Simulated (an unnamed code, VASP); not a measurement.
## One calculation of MgO, two programs

POSCAR

```
MgO
1.0
    0.0000000000      2.1268037595      2.1268037595
    2.1268037595      0.0000000000      2.1268037595
    2.1268037595      2.1268037595      0.0000000000
Mg O
1 1
Direct
    0.0000000000      0.0000000000      0.0000000000
    0.5000000001      0.5000000001      0.5000000001
```

INCAR.step1

```
SYSTEM = MgO
ALGO     = Normal         ! electronic algorithm
EDIFF    = 1E-5           ! SCF threshold, eV
ENCUT    = 660            ! plane-wave cutoff, eV
GGA      = PE             ! functional
GGA_COMPAT= .FALSE.      
ISMEAR   = -1             ! smearing method
LASPH    = .TRUE.         ! aspherical terms in the spheres
LCHARG   = .FALSE.        ! write CHGCAR
LREAL    = .FALSE.        ! projectors in reciprocal space
LWAVE    = .TRUE.         ! write WAVECAR
NBANDS   = 11             ! bands
NELM     = 120            ! most SCF steps
PREC     = Accurate       ! precision mode
SIGMA    = 0.01           ! smearing width, eV
```

Contents of INCAR.step2:

```
SYSTEM = MgO
ALGO     = Normal         ! electronic algorithm
EDIFF    = 1E-6           ! SCF threshold, eV
ENCUT    = 660            ! plane-wave cutoff, eV
GGA_COMPAT= .FALSE.      
ISIF     = 2              ! what is computed and relaxed
ISMEAR   = -1             ! smearing method
ISTART   = 1            
LASPH    = .TRUE.         ! aspherical terms in the spheres
LCHARG   = .FALSE.        ! write CHGCAR
LMIXTAU  = .TRUE.       
LREAL    = .FALSE.        ! projectors in reciprocal space
LWAVE    = .FALSE.        ! write WAVECAR
METAGGA  = R2SCAN         ! meta-GGA
NBANDS   = 11             ! bands
NELM     = 120            ! most SCF steps
PREC     = Accurate       ! precision mode
SIGMA    = 0.01           ! smearing width, eV
```

File KPOINTS:

```
k-points
0
G
  11 11 11
  0 0 0
```

Input for the unnamed code:

```yaml
crystal:
  lattice:
    - [0.0, 2.1268037595, 2.1268037595]
    - [2.1268037595, 0.0, 2.1268037595]
    - [2.1268037595, 2.1268037595, 0.0]
  atoms:
    - { symbol: Mg, position: [0.0, 0.0, 0.0] }
    - { symbol: O, position: [0.5000000001, 0.5000000001, 0.5000000001] }
basis:
  ecutwfc: 500.0
  ecutrho_ratio: 4
  xc_grid: 2
  fft_grid_basis: typed
  precision: f64
hamiltonian:
  xc: r2scan
  pseudopotentials: { kind: paw }
scf:
  max_iter: 60
  self_checks: high
  occupations: { method: fermi_dirac, width: 0.01 }
kpoints:
  mp_grid: { grid: [11, 11, 11] }
  band_path: { path: [VBM, CBM], npoints: 1 }
checkpoint:
  write: "../edges.r2scan.run"
  compress: false
  write_wavefunctions: true
  write_every: 100000
```

Alike in both runs: task single point; functional r2SCAN; k mesh 11 × 11 × 11; occupations fermi-dirac, width 0.01 eV; no spin polarisation.

|  | VASP | unnamed code |
| --- | --- | --- |
| version | VASP 6.6.1 | unnamed code |
| potentials or method | VASP PAW PBE potentials, release 64 (Mg, O) | plane-wave PAW DFT |
| plane-wave cutoff (eV) | 660 | 500 |
| valence electrons in the cell | 8 | 16 |

VASP gave:

```
gap on the k mesh at the Fermi level (eV) : 5.32
```

Q: Which values does the unnamed code return?

A: gap on the k mesh at the Fermi level (eV): 5.34.

VASP's potentials were made for PBE, not for r2SCAN. VASP's potentials hold 8 valence electrons a cell and the unnamed code's 16, so a difference there can come from the potentials and not from the codes.

How long it took:

|  | unnamed code | VASP |
| --- | --- | --- |
| wall time | 1.3 s | not given |
| run on | 2 threads | 1 core |
| processor | AMD EPYC 7R13 (Zen 3) | Intel Xeon 8259CL |
| launch command | `dft run input.yaml --threads 2 --pin off --max-ram 18841MiB --backend cpu --events-out ev --progress --plain --runs-dir out` | `mpirun -np 1 vasp_std > vasp.out` |

Each time is that of a single run on a host shared with other jobs, which can slow it. A time includes anything else that the run computed. The unnamed code was a development build. These times show the scale of the cost.
